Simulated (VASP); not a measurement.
ZnS: single point with PBE+D3(BJ)

ZnS, a slab with vacuum:

```xyz
4
Lattice="3.8699 0.0000 0.0000 -1.9350 3.3515 0.0000 0.0000 0.0000 32.6075" Properties=species:S:1:pos:R:3 pbc="T T T"
Zn    0.0000    2.2343   14.5684
Zn    0.0000    2.2343   18.0391
S     1.9350    1.1172   14.5379
S     0.0000    0.0000   18.0695
```

- Program: VASP 6.6.1
- Task: single point
- Functional: PBE
- Dispersion: D3(BJ)
- Potentials or basis: VASP PAW PBE potentials, release 64 (Zn, S)
- Cutoff: 520 eV
- k mesh: 6 × 6 × 1
- Occupations: gaussian, width 0.02 eV
- Spin: no spin polarisation

```
Largest force                          : 0.003 eV/Å
Band gap on the k mesh                 : 2.32 eV, direct
Dispersion energy per atom             : -0.190 eV
Ionisation potential of the upper face : 6.09 eV
```

Forces in eV/Å, atoms in the order of the input:
```
Zn   0.000  0.000  0.001
Zn   0.000  0.000 -0.001
S    0.000  0.000 -0.003
S    0.000  0.000  0.003
```

Levels at points of the mesh, in eV from the valence-band top:
```
           k point  band 15  band 16  band 17  band 18  band 19  band 20  band 21  band 22
(0.00, 0.00, 0.00)    -0.01    -0.01     0.00     0.00     2.32     3.08     5.60     5.62
(0.50, 0.00, 0.00)    -1.62    -1.44    -0.41    -0.26     3.50     4.23     4.53     5.84
```

Run time: 3.6 min on 1 thread of AMD EPYC 7R43 64-Core Processor (Zen 3) (shared host), peak memory 0.47 GiB.
